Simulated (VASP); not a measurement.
# Ir (P6_3/mmc) in VASP: single point with PBEsol

Aim: the single point of Ir with PBEsol.

Program: VASP 6.6.1. These are calculated values, not measurements. Logs are shortened: lines on timing, memory, paths and dates and some standing lists are left out, and cuts for length are marked.

**1. The cell of the first run**

Symmetry: P6_3/mmc, No. 194, hexagonal system. The conventional cell has a = 2.719 Å, b = 2.719 Å, c = 4.408 Å, α = 90.00°, β = 90.00°, γ = 120.00°. Within 3.6 Å of Ir (site symmetry -6m2) lie 12 Ir at 2.71 to 2.72 Å.

This isn't the form of Ir at room conditions, which is fcc.

**2. Single point, PBEsol**

INCAR reads:

```
  ALGO = Normal
  EDIFF = 1E-6
  ENCUT = 560
  GGA = PS
  GGA_COMPAT = False
  ISIF = 2
  ISMEAR = 0
  LASPH = True
  LCHARG = False
  LREAL = False
  LWAVE = False
  NBANDS = 24
  NELM = 120
  PREC = Accurate
  SIGMA = 0.1
```

KPOINTS reads:

```
k-points
0
Gamma
  18 18 10
```

POSCAR reads:

```
Ir
1.0
    2.7190660045      0.0000000000      0.0000000000
   -1.3595330022      2.3547802344      0.0000000000
    0.0000000000      0.0000000000      4.4083845971
Ir
2
Direct
    0.3333333333      0.6666666667      0.2500000000
    0.6666666667      0.3333333333      0.7500000000
```

Potentials or basis: VASP PAW PBE potentials, release 64 (Ir_sv_GW).

The run is started by

```console
$ cat potpaw_PBE.64/Ir_sv_GW/POTCAR > POTCAR
$ mpirun -np 1 vasp_std > vasp.out
```

OUTCAR:

```text
EDIFF = 1E-6
   ENCUT = 560
   GGA = PS
   ISIF = 2
   ISMEAR = 0
   LASPH = True
   LREAL = False
   NELM = 120
   PREC = Accurate

 ion  position               nearest neighbor table
   1  0.333  0.667  0.250-   2 2.71   2 2.71   2 2.71   2 2.71   2 2.71   2 2.71
   2  0.667  0.333  0.750-   1 2.71   1 2.71   1 2.71   1 2.71   1 2.71   1 2.71

  LATTYP: Found a hexagonal cell.
 ALAT       =     2.7190660045
 C/A-ratio  =     1.6212863497

  Lattice vectors:

 A1 = (   2.7190660045,   0.0000000000,   0.0000000000)
 A2 = (  -1.3595330022,   2.3547802344,   0.0000000000)
 A3 = (   0.0000000000,   0.0000000000,   4.4083845971)

Analysis of symmetry for initial positions (statically):
=====================================================================
 Subroutine PRICEL returns:
 Original cell was already a primitive cell.

 Routine SETGRP: Setting up the symmetry group for a
 hexagonal supercell.

 Subroutine GETGRP returns: Found 24 space group operations
 (whereof 12 operations were pure point group operations)
 out of a pool of 24 trial point group operations.

The static configuration has the point symmetry D_3d.
 The point group associated with its full space group is D_6h.

Analysis of symmetry for dynamics (positions and initial velocities):
=====================================================================
 Subroutine PRICEL returns:
 Original cell was already a primitive cell.

 Routine SETGRP: Setting up the symmetry group for a
 hexagonal supercell.

 Subroutine GETGRP returns: Found 24 space group operations
 (whereof 12 operations were pure point group operations)
 out of a pool of 24 trial point group operations.

The dynamic configuration has the point symmetry D_3d.
 The point group associated with its full space group is D_6h.

 Subroutine INISYM returns: Found 24 space group operations
 (whereof 12 operations are pure point group operations),
 and found     1 'primitive' translations

----------------------------------------------------------------------------------------

                                     Primitive cell

  volume of cell :      28.2260

  direct lattice vectors                    reciprocal lattice vectors
     2.719066005  0.000000000  0.000000000     0.367773345  0.212334040  0.000000000
    -1.359533002  2.354780234  0.000000000     0.000000000  0.424668080  0.000000000
     0.000000000  0.000000000  4.408384597     0.000000000  0.000000000  0.226840462

  length of vectors
[... 79 lines left out ...]
   LASPH  =      T    aspherical Exc in radial PAW
   ENCUT  =  560.0 eV  41.16 Ry    6.42 a.u.   5.25  5.25  8.51*2*pi/ulx,y,z
   NELM   =    120;   NELMIN=  2; NELMDL= -5     # of ELM steps
   EDIFF  = 0.1E-05   stopping-criterion for ELM
   LREAL  =      F    real-space projection
   EDIFFG = 0.1E-04   stopping-criterion for IOM
   NSW    =      0    number of steps for IOM
   IBRION =     -1    ionic relax: 0-MD 1-quasi-New 2-CG
   NFREE  =      0    steps in history (QN), initial steepest desc. (CG)
   ISIF   =      2    stress and relaxation
   ISYM   =      2    0-nonsym 1-usesym 2-fastsym
   POTIM  = 0.5000    time-step for ionic-motion
   TEBEG  =    0.0;   TEEND  =   0.0 temperature during run
   PSTRESS=    0.0 pullay stress
   NELECT =      34.0000    total number of electrons
   NUPDOWN=      -1.0000    fix difference up-down
   EMIN   =  10.00;   EMAX   =-10.00  energy-range for DOS
   EFERMI =   0.00;   METHOD = LEGACY
   ISMEAR =     0;   SIGMA  =   0.10  broadening in eV -4-tet -1-fermi 0-gaus
   EFERMI_NEDOS =   21; number of points for ismear=-14 and -15
   IALGO  =     38    algorithm
   IMIX   =      4    mixing-type and parameters
     AMIX     =   0.40;   BMIX     =  1.00
     AMIX_MAG =   1.60;   BMIX_MAG =  1.00
  volume/ion in A,a.u.               =      14.11        95.24
  Fermi-wavevector in a.u.,A,eV,Ry     =   1.741879  3.291674 41.282005  3.034142
  Thomas-Fermi vector in A             =   2.814251
   LORBIT       =      0    0 simple, 1 ext, 2 COOP (PROOUT), +10 PAW based schemes
   GGA     = PS    functional components
   LHFCALC =     F    Hartree Fock is set to
   AEXX    =    0.0000 exact exchange contribution
   IVDW    =     0    specifies the selected vdW correction
   LEPSILON=     F    determine dielectric tensor
   LRPA    =     F    only Hartree local field effects (RPA)
 non-spin polarized calculation
 Gauss-broadening in eV      SIGMA  =   0.10
  energy-cutoff  :      560.00
  volume of cell :       28.23
 maximum number of plane-waves:       867
 NGX is ok and might be reduce to    24
   NGX = 11   NGY = 11   NGZ = 17

 number of electron      34.0000000 magnetization

 Free energy of the ion-electron system (eV)
  ---------------------------------------------------
  ext. energy  EPLUGINS =         0.00000000
  ---------------------------------------------------
  free energy    TOTEN  =       -20.64950314 eV

  energy without entropy =      -20.63953105  energy(sigma->0) =      -20.64451709

 E-fermi :  12.9141     XC(G=0): -14.7205

 val. band max:       12.9133073563   @ k =   0.3889   0.0000   0.0000
 cond. band min:      12.9309814540   @ k =   0.3889   0.1667   0.1000
 fundamental gap:      0.0176740977
 Fermi energy:        12.9140836018

 k-point     1 :       0.0000    0.0000    0.0000
  band No.  band energies     occupation
      1     -80.2311      2.00000
      2     -80.1634      2.00000
      3     -37.4300      2.00000
      4     -36.7266      2.00000
      5     -36.7266      2.00000
      6     -36.6200      2.00000
[... 637 lines left out ...]
     23      23.4878      0.00000
     24      26.1222      0.00000

 [... further k-points ...]

------------------------ aborting loop because EDIFF is reached ----------------------------------------

  FORCE on cell =-STRESS in cart. coord.  units (eV):
  Direction    XX          YY          ZZ          XY          YZ          ZX
  --------------------------------------------------------------------------------------
  -------------------------------------------------------------------------------------
  Total       -0.3242245     -0.3242245     -0.3311539     -0.0000000      0.0000000      0.0000000
  in kB      -18.4037705    -18.4037705    -18.7971001     -0.0000000      0.0000000      0.0000000
  external PRESSURE =     -18.5348804 kB  Pullay stress =       0.0000000 kB

 VOLUME and BASIS-vectors are now :
 -----------------------------------------------------------------------------
  energy-cutoff  :      560.00
  volume of cell :       28.23
      direct lattice vectors                 reciprocal lattice vectors
     2.719066005  0.000000000  0.000000000     0.367773345  0.212334040  0.000000000
    -1.359533002  2.354780234  0.000000000     0.000000000  0.424668080  0.000000000
     0.000000000  0.000000000  4.408384597     0.000000000  0.000000000  0.226840462

 POSITION                                       TOTAL-FORCE (eV/Angst)
 -----------------------------------------------------------------------------------
     -0.00000      1.56985      1.10210        -0.000000     -0.000000      0.000000
      1.35953      0.78493      3.30629         0.000000      0.000000      0.000000
 -----------------------------------------------------------------------------------
    total drift:                               -0.000000      0.000000     -0.000000

  FREE ENERGIE OF THE ION-ELECTRON SYSTEM (eV)
  ---------------------------------------------------
  free  energy   TOTEN  =       -20.6495031376 eV

  energy  without entropy=      -20.6395310480  energy(sigma->0) =      -20.64451709
```

It took 59 s on 1 thread of Intel Xeon Platinum 8488C (Sapphire Rapids), shared host; peak memory 0.27 GiB.

Results:

```
Free energy            : -20.6495 eV
Pressure               : -1.9 GPa
Band gap on the k mesh : zero (bands 17 and 18 overlap by 3.38 eV)
```

Caveat: the PAW data sets were made with another functional, which shifts forces and pressure a little; spin-orbit coupling is left out, which moves the levels of the heavy elements.
